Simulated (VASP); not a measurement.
# CoO (R-3m) in VASP: further runs

The runs below take CoO through single point, with PBE+U.

Everything below comes from runs of VASP 6.6.1. Logs are shortened: lines on timing, memory, paths and dates and some standing lists are left out, and cuts for length are marked.

## 1. The cell of the first run

It takes space group R-3m (No. 166, trigonal). Conventional cell: a = 3.076 Å, b = 3.076 Å, c = 7.457 Å, α = 90.00°, β = 90.00°, γ = 120.00°. Co (site symmetry -3m) has 6 O at 2.17 Å within 2.9 Å. Within 2.9 Å of O (site symmetry -3m) lie 6 Co at 2.17 Å.

## 2. Single point, PBE+U, collinear spin, antiferromagnetic start (10.19 Å³/atom)

INCAR reads:

```
SYSTEM = CoO
ALGO = Normal
EDIFF = 1E-6
ENCUT = 520
GGA = PE
ISIF = 2
ISMEAR = 0
ISPIN = 2
LASPH = .TRUE.
LCHARG = .FALSE.
LDAU = .TRUE.
LDAUJ = 0 0
LDAUL = 2 -1
LDAUPRINT = 1
LDAUTYPE = 2
LDAUU = 3.3 0
LMAXMIX = 4
LORBIT = 11
LREAL = .FALSE.
LWAVE = .FALSE.
MAGMOM = 2.81 -2.81 0 0
NBANDS = 27
NELM = 150
PREC = Accurate
SIGMA = 0.05
```

KPOINTS reads:

```
k-points
0
G
  10 10 10
  0 0 0
```

POSCAR reads:

```
CoO
1.0
   -2.1452009062     -2.1452009062      4.3205016405
   -4.3205016405     -2.1452009062      2.1452009062
   -2.1452009062     -4.3205016405      2.1452009062
Co O
2 2
Direct
    0.0000000000      0.0000000000      0.0000000000
    0.5000000000      0.5000000000      0.5000000000
    1.2499999983     -0.7500000017     -0.7500000017
    1.7500000017     -0.2499999983     -0.2499999983
```

Potentials or basis: VASP PAW PBE potentials, release 64 (Co, O).

Run with:

```sh
$ cat potpaw_PBE.64/Co/POTCAR potpaw_PBE.64/O/POTCAR > POTCAR
$ mpirun -np 1 vasp_std > vasp.out
```

OUTCAR:

```text
SYSTEM = CoO
   EDIFF = 1E-6
   ENCUT = 520
   GGA = PE
   ISIF = 2
   ISMEAR = 0
   ISPIN = 2
   LASPH = .TRUE.
   LORBIT = 11
   LREAL = .FALSE.
   NELM = 150
   PREC = Accurate

 ion  position               nearest neighbor table
   1  0.000  0.000  0.000-   4 2.17   4 2.17   4 2.17   3 2.17   3 2.17   3 2.17   2 3.06   2 3.06
                             2 3.06   2 3.06   2 3.06   2 3.06
   2  0.500  0.500  0.500-   3 2.17   4 2.17   3 2.17   3 2.17   4 2.17   4 2.17   1 3.06   1 3.06
                             1 3.06   1 3.06   1 3.06   1 3.06
   3  0.250  0.250  0.250-   2 2.17   2 2.17   2 2.17   1 2.17   1 2.17   1 2.17
   4  0.750  0.750  0.750-   2 2.17   2 2.17   2 2.17   1 2.17   1 2.17   1 2.17

  LATTYP: Found a trigonal (rhomboedric) cell.
 ALAT       =     5.2792526253
 COS(alpha) =     0.8302171874

  Lattice vectors:

 A1 = (  -2.1452009062,  -2.1452009062,   4.3205016405)
 A2 = (  -4.3205016405,  -2.1452009062,   2.1452009062)
 A3 = (  -2.1452009062,  -4.3205016405,   2.1452009062)

Analysis of symmetry for initial positions (statically):
=====================================================================
 Subroutine PRICEL returns following result:

  LATTYP: Found a trigonal (rhomboedric) cell.
 ALAT       =     3.0550930776
 COS(alpha) =     0.4930212917
[... 12 lines left out ...]
 Subroutine GETGRP returns: Found 12 space group operations
 (whereof 12 operations were pure point group operations)
 out of a pool of 12 trial point group operations.

The static configuration has the point symmetry D_3d.

Analysis of symmetry for dynamics (positions and initial velocities):
=====================================================================
 Subroutine PRICEL returns following result:

  LATTYP: Found a trigonal (rhomboedric) cell.
 ALAT       =     3.0550930776
 COS(alpha) =     0.4930212917
[... 12 lines left out ...]
 Subroutine GETGRP returns: Found 12 space group operations
 (whereof 12 operations were pure point group operations)
 out of a pool of 12 trial point group operations.

The dynamic configuration has the point symmetry D_3d.

Analysis of structural, dynamic, and magnetic symmetry:
=====================================================================
 Subroutine PRICEL returns following result:

  LATTYP: Found a trigonal (rhomboedric) cell.
 ALAT       =     3.0550930776
 COS(alpha) =     0.4930212917
[... 12 lines left out ...]
 Subroutine GETGRP returns: Found 12 space group operations
 (whereof 12 operations were pure point group operations)
 out of a pool of 12 trial point group operations.

The overall configuration has the point symmetry D_3d.

 Subroutine INISYM returns: Found 12 space group operations
 (whereof 12 operations are pure point group operations),
 and found     2 'primitive' translations

----------------------------------------------------------------------------------------

                                     Primitive cell

  volume of cell :      20.3731

  direct lattice vectors                    reciprocal lattice vectors
    -2.160250820  0.015049914  2.160250820    -0.230656739  0.229049813  0.230656739
    -2.160250820 -2.160250820 -0.015049914    -0.230656739 -0.230656739 -0.229049813
     0.015049914 -2.160250820  2.160250820     0.229049813 -0.230656739  0.230656739

  length of vectors
     3.055093078  3.055093078  3.055093078     0.398583591  0.398583591  0.398583591

[... 147 lines left out ...]
  o =  0.1436  v =  0.0000  0.0000  0.0000  0.0000  0.0000  0.0716  0.0373 -0.9959  0.0344  0.0232      0.0000  0.0000  0.0000  0.0000  0.0000  0.0000  0.0000  0.0000  0.0000  0.0000
  o =  0.4970  v =  0.0000  0.0000  0.0000  0.0000  0.0000  0.4104 -0.4030  0.0443  0.8133  0.0758      0.0000  0.0000  0.0000  0.0000  0.0000  0.0000  0.0000  0.0000  0.0000  0.0000
  o =  0.4970  v =  0.0000  0.0000  0.0000  0.0000  0.0000 -0.7022 -0.7065 -0.0758  0.0043  0.0443      0.0000  0.0000  0.0000  0.0000  0.0000  0.0000  0.0000  0.0000  0.0000  0.0000
  o =  0.9523  v =  0.0000  0.0000  0.0000  0.0000  0.0000  0.5774 -0.5774  0.0000 -0.5774  0.0000      0.0000  0.0000  0.0000  0.0000  0.0000  0.0000  0.0000  0.0000  0.0000  0.0000
  o =  0.9658  v = -0.5774  0.5774 -0.0000  0.5774 -0.0000  0.0000  0.0000  0.0000  0.0000  0.0000      0.0000  0.0000  0.0000  0.0000  0.0000  0.0000  0.0000  0.0000  0.0000  0.0000
  o =  0.9673  v = -0.7858 -0.5848 -0.0105 -0.2009  0.0030  0.0000  0.0000  0.0000  0.0000  0.0000      0.0000  0.0000  0.0000  0.0000  0.0000  0.0000  0.0000  0.0000  0.0000  0.0000
  o =  0.9673  v =  0.2217 -0.5697  0.0030  0.7913  0.0105  0.0000  0.0000  0.0000  0.0000  0.0000      0.0000  0.0000  0.0000  0.0000  0.0000  0.0000  0.0000  0.0000  0.0000  0.0000
  o =  0.9980  v = -0.0089 -0.0044  0.9999 -0.0044  0.0000  0.0000  0.0000  0.0000  0.0000  0.0000      0.0000  0.0000  0.0000  0.0000  0.0000  0.0000  0.0000  0.0000  0.0000  0.0000
  o =  0.9980  v =  0.0000  0.0077 -0.0000 -0.0077  0.9999  0.0000  0.0000  0.0000  0.0000  0.0000      0.0000  0.0000  0.0000  0.0000  0.0000  0.0000  0.0000  0.0000  0.0000  0.0000

atom =   2  type =  1  l = 2

 onsite density matrix

spin component  1

  0.6469 -0.1527  0.0252 -0.1527  0.0000
 -0.1527  0.6469  0.0126  0.1527 -0.0218
  0.0252  0.0126  0.1463  0.0126 -0.0000
 -0.1527  0.1527  0.0126  0.6469  0.0218
  0.0000 -0.0218 -0.0000  0.0218  0.1463

spin component  2

  0.9668  0.0005 -0.0003  0.0005 -0.0000
  0.0005  0.9668 -0.0001 -0.0005  0.0002
 -0.0003 -0.0001  0.9980 -0.0001 -0.0000
  0.0005 -0.0005 -0.0001  0.9668 -0.0002
 -0.0000  0.0002 -0.0000 -0.0002  0.9980

 occupancies and eigenvectors

  o =  0.1436  v = -0.0032  0.0604  0.0448 -0.0636  0.9951  0.0000  0.0000  0.0000  0.0000  0.0000      0.0000  0.0000  0.0000  0.0000  0.0000  0.0000  0.0000  0.0000  0.0000  0.0000
  o =  0.1436  v =  0.0716  0.0386 -0.9951  0.0330  0.0448  0.0000  0.0000  0.0000  0.0000  0.0000      0.0000  0.0000  0.0000  0.0000  0.0000  0.0000  0.0000  0.0000  0.0000  0.0000
  o =  0.4970  v =  0.2323 -0.5589  0.0251  0.7912  0.0841  0.0000  0.0000  0.0000  0.0000  0.0000      0.0000  0.0000  0.0000  0.0000  0.0000  0.0000  0.0000  0.0000  0.0000  0.0000
  o =  0.4970  v = -0.7795 -0.5909 -0.0841 -0.1886  0.0251  0.0000  0.0000  0.0000  0.0000  0.0000      0.0000  0.0000  0.0000  0.0000  0.0000  0.0000  0.0000  0.0000  0.0000  0.0000
  o =  0.9523  v =  0.5774 -0.5774  0.0000 -0.5774  0.0000  0.0000  0.0000  0.0000  0.0000  0.0000      0.0000  0.0000  0.0000  0.0000  0.0000  0.0000  0.0000  0.0000  0.0000  0.0000
  o =  0.9658  v =  0.0000  0.0000  0.0000  0.0000  0.0000  0.5774 -0.5774 -0.0000 -0.5774  0.0000      0.0000  0.0000  0.0000  0.0000  0.0000  0.0000  0.0000  0.0000  0.0000  0.0000
  o =  0.9673  v =  0.0000  0.0000  0.0000  0.0000  0.0000  0.8140  0.4617  0.0109  0.3523 -0.0008      0.0000  0.0000  0.0000  0.0000  0.0000  0.0000  0.0000  0.0000  0.0000  0.0000
  o =  0.9673  v =  0.0000  0.0000  0.0000  0.0000  0.0000  0.0632 -0.6734  0.0008  0.7365  0.0109      0.0000  0.0000  0.0000  0.0000  0.0000  0.0000  0.0000  0.0000  0.0000  0.0000
  o =  0.9980  v =  0.0000  0.0000  0.0000  0.0000  0.0000  0.0089  0.0044 -0.9999  0.0044 -0.0000      0.0000  0.0000  0.0000  0.0000  0.0000  0.0000  0.0000  0.0000  0.0000  0.0000
  o =  0.9980  v =  0.0000  0.0000  0.0000  0.0000  0.0000  0.0000  0.0077 -0.0000 -0.0077  0.9999      0.0000  0.0000  0.0000  0.0000  0.0000  0.0000  0.0000  0.0000  0.0000  0.0000

 number of electron      29.9999989 magnetization       0.0000000

 Free energy of the ion-electron system (eV)
  ---------------------------------------------------
  ext. energy  EPLUGINS =         0.00000000
  ---------------------------------------------------
  free energy    TOTEN  =       -22.79848539 eV

  energy without entropy =      -22.78629681  energy(sigma->0) =      -22.79239110

 E-fermi :   6.9332     XC(G=0): -12.0839

 val. band max:        6.9313431706   @ k =   0.3000   0.1000   0.1000
 cond. band min:       6.9342178041   @ k =  -0.4000   0.4000   0.0000
 fundamental gap:      0.0028746335
 Fermi energy:         6.9332348391

 spin component 1

 k-point     1 :       0.0000    0.0000    0.0000
  band No.  band energies     occupation
      1     -12.1717      1.00000
      2     -11.0098      1.00000
      3      -0.3462      1.00000
      4       1.0391      1.00000
      5       1.0391      1.00000
      6       2.6580      1.00000
[... 1433 lines left out ...]
     26      21.6162      0.00000
     27      24.2726      0.00000

 [... further k-points ...]

------------------------ aborting loop because EDIFF is reached ----------------------------------------

  FORCE on cell =-STRESS in cart. coord.  units (eV):
  Direction    XX          YY          ZZ          XY          YZ          ZX
  --------------------------------------------------------------------------------------
  -------------------------------------------------------------------------------------
  Total       -2.4177233     -2.4177233     -2.4177233      0.6794252     -0.6794252     -0.6794252
  in kB      -95.0670131    -95.0670131    -95.0670131     26.7155980    -26.7155980    -26.7155980
  external PRESSURE =     -95.0670131 kB  Pullay stress =       0.0000000 kB

 VOLUME and BASIS-vectors are now :
 -----------------------------------------------------------------------------
  energy-cutoff  :      520.00
  volume of cell :       40.75
      direct lattice vectors                 reciprocal lattice vectors
    -2.145200906 -2.145200906  4.320501640     0.114524906  0.114524906  0.345181646
    -4.320501640 -2.145200906  2.145200906    -0.345181646  0.114524906 -0.114524906
    -2.145200906 -4.320501640  2.145200906     0.114524906 -0.345181646 -0.114524906

 POSITION                                       TOTAL-FORCE (eV/Angst)
 -----------------------------------------------------------------------------------
      0.00000      0.00000      0.00000         0.000000      0.000000     -0.000000
     -4.30545     -4.30545      4.30545         0.000000      0.000000     -0.000000
     -2.15273     -2.15273      2.15273         0.000000      0.000000      0.000000
     -6.45818     -6.45818      6.45818        -0.000000     -0.000000     -0.000000
 -----------------------------------------------------------------------------------
    total drift:                                0.000000      0.000000     -0.000000

  FREE ENERGIE OF THE ION-ELECTRON SYSTEM (eV)
  ---------------------------------------------------
  free  energy   TOTEN  =       -22.7984853914 eV

  energy  without entropy=      -22.7862968144  energy(sigma->0) =      -22.79239110

 total charge

# of ion       s       p       d       tot
------------------------------------------
    1        0.287   0.328   7.108   7.722
    2        0.287   0.328   7.108   7.722
    3        1.555   3.416   0.000   4.972
    4        1.555   3.416   0.000   4.972
--------------------------------------------------
tot          3.684   7.489  14.216  25.388

 magnetization (x)

# of ion       s       p       d       tot
------------------------------------------
    1        0.005   0.001   2.662   2.668
    2       -0.005  -0.001  -2.662  -2.668
    3        0.000   0.000   0.000   0.000
    4        0.000   0.000   0.000   0.000
--------------------------------------------------
tot          0.000   0.000   0.000   0.000
```

It took 12 min on 1 thread of Intel Xeon Platinum 8488C (Sapphire Rapids), shared host; peak memory 0.41 GiB.

What came out:

```
Free energy                                           : -22.7985 eV
Pressure                                              : -9.5 GPa
Band gap on the k mesh                                : zero (filled and empty bands overlap)
Net moment                                            : 0.00 μB per cell
Site moments                                          : Co +2.67, -2.67; O +0.00 μB
Valence electrons inside the program's atomic spheres : Co 7.72; O 4.97
```

Eigenvalues of the final occupation matrices:
```
    site  spin  trace               eigenvalues
site 1 d     1   4.90  0.97 0.97 0.97 1.00 1.00
site 1 d     2   2.23  0.14 0.14 0.50 0.50 0.95
site 2 d     1   2.23  0.14 0.14 0.50 0.50 0.95
site 2 d     2   4.90  0.97 0.97 0.97 1.00 1.00
```

Caveat: the cell stands under tension. The state reached can hang on the start; a lower one may exist.

## 3. Single point, PBE+U, collinear spin, antiferromagnetic start (10.39 Å³/atom)

This run uses another cell than the first one, of 10.39 Å³/atom.

INCAR reads:

```
PREC = Accurate
ENCUT = 520
EDIFF = 1E-6
ISMEAR = 0
SIGMA = 0.05
LREAL = False
LASPH = True
NELM = 150
ALGO = Normal
ISIF = 2
LWAVE = False
LCHARG = True
ISPIN = 2
MAGMOM = 2.82 -2.82 0 0
LORBIT = 11
LMAXMIX = 4
LDAU = True
LDAUTYPE = 2
LDAUL = 2 -1
LDAUU = 3.3 0
LDAUJ = 0 0
LDAUPRINT = 1
GGA = PE
LELF = True
LVHAR = True
NBANDS = 27
```

KPOINTS reads:

```
regular mesh
0
Gamma
  10 10 10
```

POSCAR reads:

```
CoO
1.0
   -2.1591311726     -2.1591311726      4.3485576322
   -4.3485576322     -2.1591311726      2.1591311726
   -2.1591311726     -4.3485576322      2.1591311726
Co O
2 2
Direct
    0.0000000000      0.0000000000      0.0000000000
    0.5000000000      0.5000000000      0.5000000000
    1.2499999983     -0.7500000017     -0.7500000017
    1.7500000017     -0.2499999983     -0.2499999983
```

Potentials or basis: VASP PAW PBE potentials, release 64 (Co, O).

Run with:

```sh
$ cat potpaw_PBE.64/Co/POTCAR potpaw_PBE.64/O/POTCAR > POTCAR
$ mpirun -np 1 vasp_std > vasp.out
```

Run time: 11 min. Hardware: 1 thread of Intel Xeon Platinum 8488C (Sapphire Rapids), shared host; peak memory 0.41 GiB.

It converged, with:

| Quantity | Value |
| --- | --- |
| Free energy | -22.7456 eV |
| Pressure | -12.0 GPa |
| Band gap on the k mesh | zero (filled and empty bands overlap) |
| Net moment | 0.00 μB per cell |
| Site moments | Co +2.67, -2.67; O +0.00 μB |
| Valence electrons inside the program's atomic spheres | Co 7.69; O 4.96 |

Stress tensor (GPa, compression positive):
```
-12.03   2.56  -2.56
  2.56 -12.03  -2.56
 -2.56  -2.56 -12.03
```

Levels at points of the mesh, in eV from the Fermi level:
Spin up:
```csv
k point,band 11,band 12,band 13,band 14,band 15,band 16,band 17,band 18,band 19,band 20
"(0.00, 0.00, 0.00)",-2.17,-2.17,-2.12,-1.39,-0.11,-0.11,1.21,2.78,2.78,5.35
"(0.50, 0.00, 0.00)",-2.94,-1.94,-1.63,-1.51,-0.06,0.14,2.62,2.76,6.93,7.31
"(0.50, 0.50, 0.00)",-3.09,-2.20,-1.79,-1.20,-0.08,0.14,2.99,3.01,5.34,6.06
"(0.50, 0.50, 0.50)",-2.75,-1.55,-1.12,-1.12,-0.18,-0.18,2.59,2.59,3.84,4.05
```
Spin down:
```tsv
k point	band 13	band 14	band 15	band 16	band 17	band 18
(0.00, 0.00, 0.00)	-2.12	-1.39	-0.11	-0.11	1.21	2.78
(0.50, 0.00, 0.00)	-1.63	-1.51	-0.06	0.14	2.62	2.76
(0.50, 0.50, 0.00)	-1.79	-1.20	-0.08	0.14	2.99	3.01
(0.50, 0.50, 0.50)	-1.12	-1.12	-0.18	-0.18	2.59	2.59
```

Eigenvalues of the final occupation matrices:
```
    site  spin  trace               eigenvalues
site 1 d     1   4.89  0.97 0.97 0.97 1.00 1.00
site 1 d     2   2.23  0.14 0.14 0.50 0.50 0.95
site 2 d     1   2.23  0.14 0.14 0.50 0.50 0.95
site 2 d     2   4.89  0.97 0.97 0.97 1.00 1.00
```

Caveat: the cell stands under tension.
